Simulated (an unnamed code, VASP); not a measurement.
RbYSc: VASP beside the unnamed code

```
Rb Y Sc
1.0
     4.02597    0.00000    0.00000
     0.00000    4.02597    0.00000
     0.00000    0.00000    9.20632
Rb Y Sc
2 2 2
Direct
  0.50000 0.00000 0.67877
  0.00000 0.50000 0.32123
  0.00000 0.00000 0.00000
  0.50000 0.50000 0.00000
  0.00000 0.50000 0.85977
  0.50000 0.00000 0.14023
```

Change from the starting cell: species swapped into the SbBrO type (P4/nmm, No. 129).

Alike in both runs: task relaxation of cell and atoms; functional PBE; k mesh 4 × 4 × 2; occupations gaussian, width 0.1 eV; no spin polarisation.

|  | VASP | unnamed code |
| --- | --- | --- |
| version | VASP 6.6.1 | unnamed code |
| potentials or method | VASP PAW PBE potentials, release 64 (Rb_sv, Y_sv, Sc_sv), cutoff 600 eV | scalar-relativistic, plane waves, PAW |
| valence electrons in the cell | 62 | 62 |

The unnamed code gave:

```
gap on the k mesh at the Fermi level, each at its own relaxed structure (eV) : none
relaxed volume (Å³/atom)                                                     : 47.19
relaxed cell length with the largest relative difference (Å)                 : 12.951
```

**Question.** Which values does VASP return?

**Answer.** gap on the k mesh at the Fermi level, each at its own relaxed structure (eV): none; relaxed volume (Å³/atom): 46.00; relaxed cell length with the largest relative difference (Å): 12.667.

A gap of «none» marks a metal or a gap that the smearing closes.

The k mesh is coarse, so the values compare programs but aren't converged. Noted on VASP's run: the volume moved by over 15 %.

Time and hardware:

|  | VASP | unnamed code |
| --- | --- | --- |
| wall time | not given | 97 s |
| run on | 1 core | 1 thread |
| processor | Intel Xeon Platinum 8488C (Sapphire Rapids) | Arm Neoverse V1 |
| launch command | `mpirun -np 1 vasp_std > vasp.out` | `dft run input.yaml --threads 1 --pin off --max-ram 2560MiB --backend cpu --events-out ev --progress --plain --runs-dir out` |

Each time is that of a single run on a shared host, so it is rough. The unnamed code's time covers its whole relaxation, of 14 steps. The unnamed code was a development build. These times show the scale of the cost.
